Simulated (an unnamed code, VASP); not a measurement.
**Ca2Al2O in VASP and in the unnamed code**

INCAR

```
SYSTEM = Ca2Al2O
PREC = Accurate ; ENCUT = 600
EDIFF = 1E-6 ; ISMEAR = 0
SIGMA = 0.1 ; LREAL = .False.
LASPH = .True. ; NELM = 60
ALGO = Normal ; ISIF = 3
LWAVE = .False. ; LCHARG = .False.
GGA = PE ; IBRION = 2
NSW = 100 ; EDIFFG = -0.01
```

The input KPOINTS:

```
regular mesh
0
Gamma
  8 8 6
  0 0 0
```

File POSCAR:

```
Ca2Al2O
1.0
    4.4001661226      0.0000000000      0.0000000000
    0.0000000000      4.4001661226      0.0000000000
    0.0000000000      0.0000000000      7.0678114180
Ca Al O
2 2 1
Direct
    0.0000000000      0.5000000000      0.5000000000
    0.5000000000      0.0000000000      0.5000000000
    0.5000000000      0.5000000000      0.1701205954
    0.5000000000      0.5000000000      0.8298794046
    0.0000000000      0.0000000000      0.0000000000
```

Input for the unnamed code:

```yaml
crystal:
  lattice:
    - [4.4001661226, 0.0, 0.0]
    - [0.0, 4.4001661226, 0.0]
    - [0.0, 0.0, 7.067811418]
  atoms:
    - { symbol: Ca, position: [0.0, 0.5, 0.5] }
    - { symbol: Ca, position: [0.5, 0.0, 0.5] }
    - { symbol: Al, position: [0.5, 0.5, 0.1701205954] }
    - { symbol: Al, position: [0.5, 0.5, 0.8298794046] }
    - { symbol: O, position: [0.0, 0.0, 0.0] }
basis:
  ecutwfc: 420
kpoints:
  mp_grid: { grid: [8, 8, 6] }
hamiltonian:
  xc: pbe
scf:
  occupations: { method: gaussian, width: 0.1 }
output:
  forces: true
  stress: true
  eigenvalues: true
relax:
  adjacent_minimum: "off"
  f_tol: 0.01
  max_steps: 80
  cell: { stress_tol: 0.05 }
```

Change from the starting cell: species swapped into the LaMg2Si2 type (P4/mmm, No. 123).

Alike in both runs: task relaxation of cell and atoms; functional PBE; k mesh 8 × 8 × 6; occupations gaussian, width 0.1 eV; no spin polarisation.

|  | VASP | unnamed code |
| --- | --- | --- |
| version | VASP 6.6.1 | unnamed code |
| potentials or method | VASP PAW PBE potentials, release 64 (Ca_sv, Al, O) | scalar-relativistic, plane waves, PAW |
| plane-wave cutoff (eV) | 600 | 420 |
| valence electrons in the cell | 32 | 32 |

|  | VASP | unnamed code | unnamed code less VASP |
| --- | --- | --- | --- |
| gap on the k mesh at the Fermi level, each at its own relaxed structure (eV) | none | none | - |
| relaxed volume (Å³/atom) | 27.32 | 27.26 | -0.062 |
| relaxed length of the cell vector where the two differ most in proportion (Å) | 4.384 | 4.378 | -0.0054 |

A gap of «none» marks a metal or a gap that the smearing closes.

How long it took:

|  | VASP | unnamed code |
| --- | --- | --- |
| wall time | not given | 86 s |
| run on | 1 core | 1 thread |
| processor | Intel Xeon Platinum 8259CL (Skylake/Cascade Lake) | Intel Xeon at 2.5 GHz (Skylake/Cascade Lake) |
| launch command | `mpirun -np 1 vasp_std > vasp.out` | `dft run input.yaml --threads 1 --pin off --max-ram 2560MiB --backend cpu --events-out ev --progress --plain --runs-dir out` |

Each run was timed once on a host shared with other jobs, which can slow it. The unnamed code's time covers its whole relaxation, of 4 steps. The unnamed code was a development build. These times show the scale of the cost.
